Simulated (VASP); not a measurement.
Here is a VASP 6.6.1 calculation.

File INCAR:

```
  PREC = Accurate
  ENCUT = 500
  EDIFF = 1E-6
  ISMEAR = -1
  SIGMA = 0.1
  LREAL = F
  LASPH = T
  NELM = 120
  ALGO = Normal
  ISIF = 2
  LWAVE = F
  LCHARG = F
  GGA = RE
  IVDW = 13
  NBANDS = 11
  GGA_COMPAT = F
```

KPOINTS

```
Automatic mesh
0
Gamma
  8 8 8
```

The input POSCAR:

```
AlAs
1.0
    0.0000000000      2.8676463766      2.8676463766
    2.8676463766      0.0000000000      2.8676463766
    2.8676463766      2.8676463766      0.0000000000
As Al
1 1
Direct
    0.2500000000      0.2500000000      0.2500000000
    0.0000000000      0.0000000000      0.0000000000
```

Potentials or basis: VASP PAW PBE potentials, release 64 (As, Al).

Run with:

```bash
$ cat potpaw_PBE.64/As/POTCAR potpaw_PBE.64/Al/POTCAR > POTCAR
$ mpirun -np 1 vasp_std > vasp.out
```

(1) Predict the dispersion energy per atom.

(2) What does it give for the pressure?

Results:

(1) -0.543 eV.

(2) -3.2 GPa.

Caveat: the PAW data sets were made with another functional, which shifts forces and pressure a little.

Run time: the revPBE+D4 single point behind this (2 atoms in its input) took 25 s on one MPI rank of Intel Xeon 8259CL. The host was shared with other jobs.
